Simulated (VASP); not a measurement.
# BeZn2Te3 (P3m1) in VASP: relaxation of cell and atoms with PBE

Aim: the relaxation of cell and atoms of BeZn2Te3 with PBE.

Program: VASP 6.6.1. These are calculated values, not measurements. Logs are shortened: lines on timing, memory, paths and dates and some standing lists are left out, and cuts for length are marked.

**1. The cell of the first run**

It takes space group P3m1 (No. 156, trigonal). Conventional cell: a = 4.254 Å, b = 4.254 Å, c = 10.424 Å, α = 90.00°, β = 90.00°, γ = 120.00°. Within 3.2 Å of Be (site symmetry 3m) lie 4 Te at 2.45 to 2.56 Å. Within 3.5 Å of Zn (site symmetry 3m) lie 4 Te at 2.64 to 2.65 Å. Zn (site symmetry 3m) has 4 Te at 2.64 to 2.67 Å within 3.5 Å. Within 3.2 Å of Te (site symmetry 3m) lie 1 Be at 2.45 Å and 3 Zn at 2.64 Å. Within 3.4 Å of Te (site symmetry 3m) lie 3 Be at 2.56 Å and 1 Zn at 2.67 Å. Within 3.5 Å of Te (site symmetry 3m) lie 4 Zn at 2.64 to 2.65 Å.

**2. Relaxation of cell and atoms, PBE**

INCAR

```
  PREC = Accurate
  ENCUT = 600
  EDIFF = 1E-7
  ISMEAR = 0
  SIGMA = 0.02
  LREAL = False
  LASPH = True
  NELM = 120
  ALGO = Normal
  ISIF = 3
  LWAVE = False
  LCHARG = False
  GGA = PE
  IBRION = 2
  NSW = 100
  EDIFFG = -0.01
  GGA_COMPAT = False
  NELMIN = 4
```

KPOINTS

```
Automatic mesh
0
Gamma
  6 6 4
```

POSCAR

```
BeZn2Te3
1.0
    4.2538710271      0.0000000000      0.0000000000
   -2.1269355136      3.6839603739      0.0000000000
    0.0000000000      0.0000000000     10.4239890429
Be Zn Te
1 2 3
Direct
    0.0000000000      0.0000000000      0.0006262596
    0.6666666667      0.3333333333      0.3274833869
    0.3333333333      0.6666666667      0.6741959119
    0.0000000000      0.0000000000      0.2352008873
    0.3333333333      0.6666666667      0.9304175004
    0.6666666667      0.3333333333      0.5820760539
```

Potentials or basis: VASP PAW PBE potentials, release 64 (Be, Zn, Te).

Command:

```console
cat potpaw_PBE.64/Be/POTCAR potpaw_PBE.64/Zn/POTCAR potpaw_PBE.64/Te/POTCAR > POTCAR
mpirun -np 1 vasp_std > vasp.out
```

OUTCAR:

```text
PREC = Accurate
   ENCUT = 600
   EDIFF = 1E-7
   ISMEAR = 0
   LREAL = False
   LASPH = True
   NELM = 120
   ISIF = 3
   GGA = PE
   IBRION = 2
   NSW = 100
   EDIFFG = -0.01
   NELMIN = 4

 ion  position               nearest neighbor table
   1  0.000  0.000  0.001-   4 2.45   5 2.56   5 2.56   5 2.56
   2  0.667  0.333  0.327-   4 2.64   4 2.64   4 2.64   6 2.65
   3  0.333  0.667  0.674-   6 2.64   6 2.64   6 2.64   5 2.67
   4  0.000  0.000  0.235-   1 2.45   2 2.64   2 2.64   2 2.64
   5  0.333  0.667  0.930-   1 2.56   1 2.56   1 2.56   3 2.67
   6  0.667  0.333  0.582-   3 2.64   3 2.64   3 2.64   2 2.65

  LATTYP: Found a hexagonal cell.
 ALAT       =     4.2538710271
 C/A-ratio  =     2.4504713416

  Lattice vectors:

 A1 = (   4.2538710271,   0.0000000000,   0.0000000000)
 A2 = (  -2.1269355136,   3.6839603739,   0.0000000000)
 A3 = (   0.0000000000,   0.0000000000,  10.4239890429)

Analysis of symmetry for initial positions (statically):
=====================================================================
 Subroutine PRICEL returns:
 Original cell was already a primitive cell.

 Routine SETGRP: Setting up the symmetry group for a
 hexagonal supercell.

 Subroutine GETGRP returns: Found  6 space group operations
 (whereof  6 operations were pure point group operations)
 out of a pool of 24 trial point group operations.

The static configuration has the point symmetry C_3v.

Analysis of symmetry for dynamics (positions and initial velocities):
=====================================================================
 Subroutine PRICEL returns:
 Original cell was already a primitive cell.

 Routine SETGRP: Setting up the symmetry group for a
 hexagonal supercell.

 Subroutine GETGRP returns: Found  6 space group operations
 (whereof  6 operations were pure point group operations)
 out of a pool of 24 trial point group operations.

The dynamic configuration has the point symmetry C_3v.

 Subroutine INISYM returns: Found  6 space group operations
 (whereof  6 operations are pure point group operations),
 and found     1 'primitive' translations

----------------------------------------------------------------------------------------

                                     Primitive cell

  volume of cell :     163.3553

  direct lattice vectors                    reciprocal lattice vectors
     4.253871027  0.000000000  0.000000000     0.235080000  0.135723501  0.000000000
    -2.126935514  3.683960374  0.000000000     0.000000000  0.271447002  0.000000000
     0.000000000  0.000000000 10.423989043     0.000000000  0.000000000  0.095932564

  length of vectors
     4.253871027  4.253871027 10.423989043     0.271447002  0.271447002  0.095932564

  position of ions in fractional coordinates (direct lattice)
     0.000000000  0.000000000  0.000626260
     0.666666667  0.333333333  0.327483387
     0.333333333  0.666666667  0.674195912
     0.000000000  0.000000000  0.235200887
     0.333333333  0.666666667  0.930417500
     0.666666667  0.333333333  0.582076054

  ion indices of the primitive-cell ions
   primitive index   ion index
                 1           1
                 2           2
                 3           3
                 4           4
                 5           5
                 6           6

----------------------------------------------------------------------------------------

 KPOINTS: Automatic mesh

Automatic generation of k-mesh.
 Grid dimensions read from file:
 generate k-points for:    6    6    4

 Generating k-lattice:

  Cartesian coordinates                     Fractional coordinates (reciprocal lattice)
     0.039180000  0.022620584  0.000000000     0.166666667  0.000000000  0.000000000
     0.000000000  0.045241167  0.000000000     0.000000000  0.166666667  0.000000000
     0.000000000  0.000000000  0.023983141     0.000000000  0.000000000  0.250000000

  Length of vectors
     0.045241167  0.045241167  0.023983141

  Shift w.r.t. Gamma in fractional coordinates (k-lattice)
     0.000000000  0.000000000  0.000000000

 Subroutine IBZKPT returns following result:
 ===========================================

 Found     24 irreducible k-points:

 Following reciprocal coordinates:
            Coordinates               Weight
  0.000000  0.000000  0.000000      1.000000
  0.166667  0.000000  0.000000      6.000000
  0.333333  0.000000  0.000000      6.000000
  0.500000  0.000000  0.000000      3.000000
  0.166667  0.166667  0.000000      6.000000
  0.333333  0.166667  0.000000     12.000000
[... 16 lines left out ...]
  0.333333  0.166667  0.500000     12.000000
  0.333333  0.333333  0.500000      2.000000
   k-points           NKPTS =     24   k-points in BZ     NKDIM =     24   number of bands    NBANDS=     26
   number of dos      NEDOS =    301   number of ions     NIONS =      6
   total plane-waves  NPLWV = 108864
   dimension x,y,z NGX =    36 NGY =   36 NGZ =   84
   dimension x,y,z NGXF=    72 NGYF=   72 NGZF=  168
   ions per type =               1   2   3
   NGX,Y,Z   is equivalent  to a cutoff of  14.07, 14.07, 13.40 a.u.
   NGXF,Y,Z  is equivalent  to a cutoff of  28.14, 28.14, 26.79 a.u.
 SYSTEM =  unknown system
   PREC   = accura    normal or accurate (medium, high low for compatibility)
   ISTART =      0    job   : 0-new  1-cont  2-samecut
   ICHARG =      2    charge: 1-file 2-atom 10-const
   ISPIN  =      1    spin polarized calculation?
   LNONCOLLINEAR =      F non collinear calculations
   LSORBIT =      F    spin-orbit coupling
   LASPH  =      T    aspherical Exc in radial PAW
   ENCUT  =  600.0 eV  44.10 Ry    6.64 a.u.   8.50  8.50 20.82*2*pi/ulx,y,z
   NELM   =    120;   NELMIN=  4; NELMDL= -5     # of ELM steps
   EDIFF  = 0.1E-06   stopping-criterion for ELM
   LREAL  =      F    real-space projection
   EDIFFG = -.1E-01   stopping-criterion for IOM
   NSW    =    100    number of steps for IOM
   IBRION =      2    ionic relax: 0-MD 1-quasi-New 2-CG
   NFREE  =      1    steps in history (QN), initial steepest desc. (CG)
   ISIF   =      3    stress and relaxation
   ISYM   =      2    0-nonsym 1-usesym 2-fastsym
   POTIM  = 0.5000    time-step for ionic-motion
   TEBEG  =    0.0;   TEEND  =   0.0 temperature during run
   PSTRESS=    0.0 pullay stress
   NELECT =      44.0000    total number of electrons
   NUPDOWN=      -1.0000    fix difference up-down
   EMIN   =  10.00;   EMAX   =-10.00  energy-range for DOS
   EFERMI =   0.00;   METHOD = LEGACY
   ISMEAR =     0;   SIGMA  =   0.02  broadening in eV -4-tet -1-fermi 0-gaus
   EFERMI_NEDOS =   21; number of points for ismear=-14 and -15
   IALGO  =     38    algorithm
   IMIX   =      4    mixing-type and parameters
     AMIX     =   0.40;   BMIX     =  1.00
     AMIX_MAG =   1.60;   BMIX_MAG =  1.00
  volume/ion in A,a.u.               =      27.23       183.73
  Fermi-wavevector in a.u.,A,eV,Ry     =   1.057259  1.997929 15.208541  1.117796
  Thomas-Fermi vector in A             =   2.192525
   LORBIT       =      0    0 simple, 1 ext, 2 COOP (PROOUT), +10 PAW based schemes
   GGA     = PE    functional components
   LHFCALC =     F    Hartree Fock is set to
   AEXX    =    0.0000 exact exchange contribution
   IVDW    =     0    specifies the selected vdW correction
   LEPSILON=     F    determine dielectric tensor
   LRPA    =     F    only Hartree local field effects (RPA)
 conjugate gradient relaxation of ions
 non-spin polarized calculation
 Gauss-broadening in eV      SIGMA  =   0.02
  energy-cutoff  :      600.00
  volume of cell :      163.36
 maximum number of plane-waves:      5543
 NGX is ok and might be reduce to    36

--------------------------------------- Ionic step        1  -------------------------------------------

 number of electron      43.9999999 magnetization

 Free energy of the ion-electron system (eV)
  ---------------------------------------------------
  ext. energy  EPLUGINS =         0.00000000
  ---------------------------------------------------
  free energy    TOTEN  =       -17.81120949 eV

  energy without entropy =      -17.81120949  energy(sigma->0) =      -17.81120949

------------------------ aborting loop because EDIFF is reached ----------------------------------------

  FORCE on cell =-STRESS in cart. coord.  units (eV):
  Direction    XX          YY          ZZ          XY          YZ          ZX
  --------------------------------------------------------------------------------------
  -------------------------------------------------------------------------------------
  Total        0.0249597      0.0249597      0.1483057     -0.0000000      0.0000000     -0.0000000
  in kB        0.2448029      0.2448029      1.4545715     -0.0000000      0.0000000     -0.0000000
  external PRESSURE =       0.6480591 kB  Pullay stress =       0.0000000 kB

 VOLUME and BASIS-vectors are now :
 -----------------------------------------------------------------------------
  energy-cutoff  :      600.00
  volume of cell :      163.36
      direct lattice vectors                 reciprocal lattice vectors
     4.253871027  0.000000000  0.000000000     0.235080000  0.135723501  0.000000000
    -2.126935514  3.683960374  0.000000000     0.000000000  0.271447002  0.000000000
     0.000000000  0.000000000 10.423989043     0.000000000  0.000000000  0.095932564

 POSITION                                       TOTAL-FORCE (eV/Angst)
 -----------------------------------------------------------------------------------
      0.00000      0.00000      0.00653         0.000000     -0.000000     -0.016188
      2.12694      1.22799      3.41368        -0.000000     -0.000000     -0.010339
     -0.00000      2.45597      7.02781        -0.000000     -0.000000      0.024989
      0.00000      0.00000      2.45173        -0.000000      0.000000      0.011344
     -0.00000      2.45597      9.69866         0.000000     -0.000000     -0.008179
      2.12694      1.22799      6.06755         0.000000     -0.000000     -0.001627
 -----------------------------------------------------------------------------------
    total drift:                                0.000000     -0.000001     -0.001448
[... 150 lines left out ...]
 POSITION                                       TOTAL-FORCE (eV/Angst)
 -----------------------------------------------------------------------------------
      4.25420     -0.00000      0.00550         0.000000     -0.000000     -0.000453
      2.12710      1.22808      3.41795        -0.000000      0.000000      0.001484
     -0.00000      2.45617      7.04033        -0.000000      0.000000      0.011298
     -0.00000      0.00000      2.45565         0.000000     -0.000000     -0.007037
     -0.00000      2.45617      9.71164         0.000000     -0.000000     -0.002510
      2.12710      1.22808      6.07589         0.000000     -0.000000     -0.002782
 -----------------------------------------------------------------------------------
    total drift:                                0.000000     -0.000001     -0.001494

  FREE ENERGIE OF THE ION-ELECTRON SYSTEM (eV)
  ---------------------------------------------------
  free  energy   TOTEN  =       -17.8113625380 eV

  energy  without entropy=      -17.8113625380  energy(sigma->0) =      -17.81136254

--------------------------------------- Ionic step        6  -------------------------------------------

 number of electron      43.9999997 magnetization

 Free energy of the ion-electron system (eV)
  ---------------------------------------------------
  ext. energy  EPLUGINS =         0.00000000
  ---------------------------------------------------
  free energy    TOTEN  =       -17.81137355 eV

  energy without entropy =      -17.81137355  energy(sigma->0) =      -17.81137355

 E-fermi :   3.6123     XC(G=0):  -8.8445

 val. band max:        3.5165244466   @ k =   0.0000   0.0000   0.0000
 cond. band min:       5.1153664739   @ k =   0.0000   0.0000   0.0000
 fundamental gap:      1.5988420274
 Fermi energy:         3.6123111295

 k-point     1 :       0.0000    0.0000    0.0000
  band No.  band energies     occupation
      1      -8.3205      2.00000
      2      -7.7278      2.00000
      3      -7.5347      2.00000
      4      -3.3884      2.00000
      5      -3.3884      2.00000
      6      -3.3569      2.00000
[... 18 lines left out ...]
     25       5.8413      0.00000
     26       7.2381      0.00000

 k-point     2 :       0.1667    0.0000    0.0000
  band No.  band energies     occupation
      1      -8.1459      2.00000
      2      -7.5941      2.00000
      3      -7.4144      2.00000
      4      -3.3742      2.00000
      5      -3.3710      2.00000
      6      -3.3437      2.00000
[... 669 lines left out ...]
 VOLUME and BASIS-vectors are now :
 -----------------------------------------------------------------------------
  energy-cutoff  :      600.00
  volume of cell :      163.59
      direct lattice vectors                 reciprocal lattice vectors
     4.253760377  0.000000000 -0.000000000     0.235086115  0.135727032  0.000000000
    -2.126880189  3.683864548  0.000000000    -0.000000000  0.271454063 -0.000000000
    -0.000000000  0.000000000 10.439307455     0.000000000 -0.000000000  0.095791795

 POSITION                                       TOTAL-FORCE (eV/Angst)
 -----------------------------------------------------------------------------------
     -0.00000      0.00000      0.00541         0.000000     -0.000000     -0.000223
      2.12688      1.22795      3.41806        -0.000000      0.000000      0.002224
     -0.00000      2.45591      7.04134        -0.000000      0.000000      0.006259
      4.25376      0.00000      2.45560         0.000000     -0.000000     -0.008044
     -0.00000      2.45591      9.71172        -0.000000      0.000000      0.001160
      2.12688      1.22795      6.07595         0.000000     -0.000000     -0.001375
 -----------------------------------------------------------------------------------
    total drift:                                0.000000     -0.000001     -0.001464

  FREE ENERGIE OF THE ION-ELECTRON SYSTEM (eV)
  ---------------------------------------------------
  free  energy   TOTEN  =       -17.8113735488 eV

  energy  without entropy=      -17.8113735488  energy(sigma->0) =      -17.81137355

 reached required accuracy - stopping structural energy minimisation
```

Wall time 11 min (1 thread of Oxide Virtual Turin-like, shared host); peak memory 0.38 GiB.

What came out:

```
Free energy                           : -17.8114 eV
Relaxed volume                        : 27.26 Å³/atom
Relaxed cell                          : a = 4.254 Å, b = 4.254 Å, c = 10.439 Å, α = 90.00°, β = 90.00°, γ = 120.00°
Space group after relaxing (to 0.1 Å) : P3m1 (No. 156)
Energy gained by relaxing             : 0.0 meV/atom
Ionic steps                           : 6
Pressure after relaxing               : 0.0 GPa
Largest force after relaxing          : 0.008 eV/Å
Band gap on the k mesh                : 1.60 eV
```

Forces in eV/Å, atoms in the order of the input:
```
Be   0.000  0.000  0.000
Zn   0.000  0.000  0.002
Zn   0.000  0.000  0.006
Te   0.000  0.000 -0.008
Te   0.000  0.000  0.001
Te   0.000  0.000 -0.001
```

The path:
| step | energy change (eV) | largest force (eV/Å) | pressure (GPa) | volume (Å³) |
| --- | --- | --- | --- | --- |
| 1 | 0.0000 | 0.0250 | 0.06 | 163.36 |
| 2 | -0.0001 | 0.0196 | -0.01 | 163.62 |
| 3 | -0.0001 | 0.0177 | -0.04 | 163.71 |
| 4 | -0.0001 | 0.0188 | -0.02 | 163.66 |
| 5 | -0.0002 | 0.0113 | -0.01 | 163.61 |
| 6 | -0.0002 | 0.0080 | -0.01 | 163.59 |

Final structure:
```
CELL_PARAMETERS angstrom
4.25376 0.00000 0.00000
-2.12688 3.68386 0.00000
0.00000 0.00000 10.43931
ATOMIC_POSITIONS crystal
Be 0.00000 0.00000 0.00052
Zn 0.66667 0.33333 0.32742
Zn 0.33333 0.66667 0.67450
Te 0.00000 0.00000 0.23523
Te 0.33333 0.66667 0.93030
Te 0.66667 0.33333 0.58203
```

Caveat: spin-orbit coupling is left out, which moves the levels of the heavy elements.
